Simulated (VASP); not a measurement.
Set up this calculation in VASP 6.6.1, as the native input.

```
Task                   : single point
Functional             : PBE
Potentials or basis    : VASP PAW PBE potentials, release 64 (Ni, O)
Cutoff                 : 520 eV
k mesh                 : 8 × 8 × 4
Occupations            : fermi-dirac, width 0.05 eV
Spin                   : collinear spin
Starting moments       : [2.0, 0.0, 0.0, 0.0] μB
Hubbard terms          : Ni d U = 6.9 eV
Dipole correction      : no
Further INCAR settings : ALGO = Normal; EDIFF = 1e-06; NBANDS = 28
```

The structure of NiO lies in POSCAR:

```
NiO
1.0
    0.0000000000      2.0993200000      2.0993200000
    2.0993200000      0.0000000000      2.0993200000
    4.1986400000      4.1986400000      0.0000000000
Ni O
2 2
Direct
    0.0000000000      0.0000000000      0.0000000000
    0.0000000000      0.0000000000      0.5000000000
    0.5000000000      0.5000000000      0.2500000000
    0.5000000000      0.5000000000      0.7500000000
```

One way to write it, as run:

INCAR

```
SYSTEM = NiO
  PREC = Accurate
  ENCUT = 520
  EDIFF = 1E-6
  ISMEAR = -1
  SIGMA = 0.05
  LREAL = .FALSE.
  LASPH = .TRUE.
  NELM = 150
  ALGO = Normal
  ISIF = 2
  LWAVE = .FALSE.
  LCHARG = .FALSE.
  ISPIN = 2
  MAGMOM = 2 0 0 0
  LORBIT = 11
  LMAXMIX = 4
  LDAU = .TRUE.
  LDAUTYPE = 2
  LDAUL = 2 -1
  LDAUU = 6.9 0
  LDAUJ = 0 0
  LDAUPRINT = 1
  GGA = PE
  NBANDS = 28
```

KPOINTS

```
Automatic mesh
0
G
  8 8 4
  0 0 0
```

Potentials or basis: VASP PAW PBE potentials, release 64 (Ni, O).

Command:

```console
$ cat potpaw_PBE.64/Ni/POTCAR potpaw_PBE.64/O/POTCAR > POTCAR
$ mpirun -np 1 vasp_std > vasp.out
```

Results of the run:

The pressure is -6.3 GPa, the net moment is 1.89 μB per cell and the site moments are Ni +1.77, +0.07; O +0.03 μB. The valence electrons inside the program's atomic spheres are Ni 8.98, 9.19; O 4.96.

Caveat: the cell stands under tension.

Wall time 2.7 min on 1 thread of Intel(R) Xeon(R) Platinum 8488C (Sapphire Rapids), on a shared host, peak memory 0.21 GiB.
